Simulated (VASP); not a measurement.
Here is a VASP 6.6.1 calculation.

Contents of INCAR:

```
SYSTEM = TiC
  PREC = Accurate
  ENCUT = 600
  EDIFF = 1E-6
  ISMEAR = -1
  SIGMA = 0.1
  LREAL = .False.
  LASPH = .True.
  NELM = 120
  ALGO = Normal
  ISIF = 2
  LWAVE = .False.
  LCHARG = .True.
  LELF = .True.
  LVHAR = .True.
  NBANDS = 15
  GGA_COMPAT = .False.
```

File KPOINTS:

```
regular mesh
0
Gamma
  11 11 11
  0 0 0
```

File POSCAR:

```
TiC
1.0
    0.0000000000      2.1070662263      2.1070662263
    2.1070662263      0.0000000000      2.1070662263
    2.1070662263      2.1070662263      0.0000000000
Ti C
1 1
Direct
    0.0000000000      0.0000000000      0.0000000000
    0.5000000000      0.5000000000      0.5000000000
```

Potentials or basis: VASP PAW LDA potentials, release 64 (Ti_sv, C).

The run is started by

```sh
$ cat potpaw_LDA.64/Ti_sv/POTCAR potpaw_LDA.64/C/POTCAR > POTCAR
$ mpirun -np 1 vasp_std > vasp.out
```

Estimate the band gap on the k mesh.

zero (bands 8 and 9 overlap by 1.08 eV).

Predict the pressure.

10.6 GPa.

Caveat: the cell stands under pressure.

The LDA single point behind this (2 atoms in its input) needed 21 s (wall time) on one MPI rank of Intel Xeon 8481C. The host was shared with other jobs.
